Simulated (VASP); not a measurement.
The system is Mg.

```
Mg
1.0
     3.18309    0.00000    0.00000
     0.00000    3.18309    0.00000
     0.00000    0.00000    3.18309
Mg
1
Direct
  0.00000 0.00000 0.00000
```

This cell differs from its parent crystal: Ca replaced by Mg, lengths x 0.881, strained.

Base run:

| Quantity | Value |
| --- | --- |
| Program | VASP 6.6.1 |
| Functional | PBEsol |
| Potentials or basis | VASP PAW PBE potentials, release 64 (Mg) |
| Cutoff | 600 eV |
| k mesh | 14 × 14 × 14 |
| Occupations | gaussian, width 0.1 eV |
| Spin | no spin polarisation |

Its results: band gap on the k mesh zero (bands 1 and 2 overlap by 5.55 eV); pressure -3.1 GPa.

Problem. The run is repeated on the same cell with these changes: k mesh from 14 × 14 × 14 to 6 × 6 × 6. What comes out?

Solution. Band gap on the k mesh zero (bands 1 and 2 overlap by 5.56 eV); pressure -2.4 GPa.

Caveats: the PAW data sets were made with another functional, which shifts forces and pressure a little; the cell stands under tension (at least some runs).

Of two timed runs behind this (PBEsol single point), the shorter took 4.2 s of wall time and the longer 17 s, on one MPI rank of AMD EPYC 7R13 (Zen 3). Launch command: `mpirun -np 1 vasp_std > vasp.out`. The hosts were shared with other jobs.
